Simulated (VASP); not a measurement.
Wanted: the native input for a VASP 6.6.1 run.

```
Task                   : single point
Functional             : LDA
Potentials or basis    : VASP PAW PBE potentials, release 64 (Lu)
Cutoff                 : 520 eV
k mesh                 : 12 × 12 × 12
Occupations            : fermi-dirac, width 0.1 eV
Spin                   : no spin polarisation
Dipole correction      : no
Further INCAR settings : ALGO = Normal; EDIFF = 1e-06; NBANDS = 18
```

The structure of Lu lies in POSCAR:

```
Lu
1.0
    2.9237438523      0.0000000000      0.0000000000
    0.0000000000      2.9237438523      0.0000000000
    0.0000000000      0.0000000000      2.9237438523
Lu
1
Direct
    0.0000000000      0.0000000000      0.0000000000
```

This isn't the form of Lu at room conditions, which is hcp.

One way to write it, as run:

INCAR

```
  PREC = Accurate
  ENCUT = 520
  EDIFF = 1E-6
  ISMEAR = -1
  SIGMA = 0.1
  LREAL = F
  LASPH = T
  NELM = 80
  ALGO = Normal
  ISIF = 2
  LWAVE = F
  LCHARG = F
  GGA = CA
  NBANDS = 18
```

KPOINTS

```
Automatic mesh
0
Gamma
  12 12 12
```

Potentials or basis: VASP PAW PBE potentials, release 64 (Lu).

Launch:

```sh
$ cat potpaw_PBE.64/Lu/POTCAR > POTCAR
$ mpirun -np 1 vasp_std > vasp.out
```

It gave:

```json
{
  "Pressure": "5.5 GPa",
  "Band gap on the k mesh": "zero (an odd number of electrons rules out a gap without spin polarisation)"
}
```

Caveat: the cell stands under pressure; the PAW data sets were made with another functional, which shifts forces and pressure a little; spin-orbit coupling is left out, which moves the levels of the heavy elements.

Run time: 60 s on 1 thread of Intel Xeon 8259CL, on a shared host, peak memory 0.13 GiB.
